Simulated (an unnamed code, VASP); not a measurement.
CuI: VASP beside the unnamed code

The input INCAR:

```
PREC = Accurate
ENCUT = 520
EDIFF = 1E-7
ISMEAR = -1
SIGMA = 0.02
LREAL = F
LASPH = T
NELM = 60
ALGO = Normal
ISIF = 2
LWAVE = F
LCHARG = F
GGA = PE
NBANDS = 16
```

Contents of KPOINTS:

```
regular mesh
0
Gamma
  8 8 8
```

File POSCAR:

```
CuI
1.0
    0.0000000000      3.0120289470      3.1481726554
    3.0120289470      0.0000000000      3.1481726554
    3.0120289470      3.0120289470      0.0000000000
Cu I
1 1
Direct
    0.0000000000      0.0000000000      0.0000000000
    0.2500000000      0.2500000000      0.2500000000
```

Input for the unnamed code:

```yaml
crystal:
  lattice:
    - [0.0, 3.012028947, 3.1481726554]
    - [3.012028947, 0.0, 3.1481726554]
    - [3.012028947, 3.012028947, 0.0]
  atoms:
    - { symbol: Cu, position: [0.0, 0.0, 0.0] }
    - { symbol: I, position: [0.25, 0.25, 0.25] }
kpoints:
  mp_grid: { grid: [8, 8, 8] }
  band_path:
    path:
      - [0.0, 0.0, 0.0]
      - [-0.5, -0.5, 0.0]
      - [-0.375, -0.375, 0.25]
      - [-0.375, 0.0, 0.375]
      - [0.0, 0.0, 0.5]
      - [-0.5, -0.25, 0.25]
    npoints: 1
hamiltonian:
  xc: pbe
scf:
  occupations: { method: fermi_dirac, width: 0.02 }
  n_extra_bands: 4
output:
  forces: true
  stress: true
  eigenvalues: true
```

Change from the starting cell: uniaxial_z strain +4.5%.

Alike in both runs: task single point; functional PBE; k mesh 8 × 8 × 8; occupations fermi-dirac, width 0.02 eV; no spin polarisation.

|  | VASP | unnamed code |
| --- | --- | --- |
| version | VASP 6.6.1 | unnamed code |
| potentials or method | VASP PAW PBE potentials, release 64 (Cu, I) | plane waves, PAW |
| plane-wave cutoff (eV) | 520 | 420 |
| valence electrons in the cell | 18 | 36 |

|  | VASP | unnamed code | unnamed code less VASP |
| --- | --- | --- | --- |
| gap on the k mesh at the Fermi level (eV) | 1.05 | 1.03 | -0.021 |
| pressure (GPa) | -0.6 | -0.6 | -0.01 |
| traceless stress, the component that is largest in VASP (GPa) | -0.56 | -0.56 | -0.004 |

VASP's potentials hold 18 valence electrons a cell and the unnamed code's 36, so a difference there can come from the potentials and not from the codes.

Spin-orbit coupling is off throughout.

How long it took:

|  | VASP | unnamed code |
| --- | --- | --- |
| wall time | not given | 2.7 s |
| run on | 1 core | 4 threads |
| processor | AMD EPYC 7R43 (Zen 3) | not recorded |
| launch command | `mpirun -np 1 vasp_std > vasp.out` | `dft run input.yaml --threads 4 --pin off --max-ram 3686MiB --backend cpu --events-out ev --progress --plain --runs-dir out` |

Each time is that of a single run on a shared host, so it is rough. A time includes anything else that the run computed. The unnamed code was a development build.
